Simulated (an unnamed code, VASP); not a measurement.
**Pt in VASP and in the unnamed code**

```
CELL_PARAMETERS angstrom
-1.57004 1.57004 1.57004
1.57004 -1.57004 1.57004
1.57004 1.57004 -1.57004
ATOMIC_POSITIONS crystal
Pt 0.00000 0.00000 0.00000
```

Alike in both runs: functional r2SCAN; k mesh 24 × 24 × 24; occupations gaussian, width 0.1 eV; no spin polarisation.

The unnamed code relaxed the structure, and its values are those at the end. VASP's run is a single point on that final structure, the one shown.

|  | VASP | unnamed code |
| --- | --- | --- |
| version | VASP 6.6.1 | unnamed code |
| potentials or method | VASP PAW PBE potentials, release 64 (Pt) | scalar-relativistic, plane waves, PAW |
| plane-wave cutoff (eV) | 520 | 500 |
| valence electrons in the cell | 10 | 18 |

|  | VASP | unnamed code | unnamed code less VASP |
| --- | --- | --- | --- |
| gap on the k mesh at the Fermi level (eV) | none | none | - |
| pressure (GPa) | 0.6 | 0.0 | -0.63 |

VASP's potentials were made for PBE, not for r2SCAN. A gap of «none» marks a metal or a gap that the smearing closes. VASP's potentials hold 10 valence electrons a cell and the unnamed code's 18, so a difference there can come from the potentials and not from the codes.

Spin-orbit coupling is off throughout.
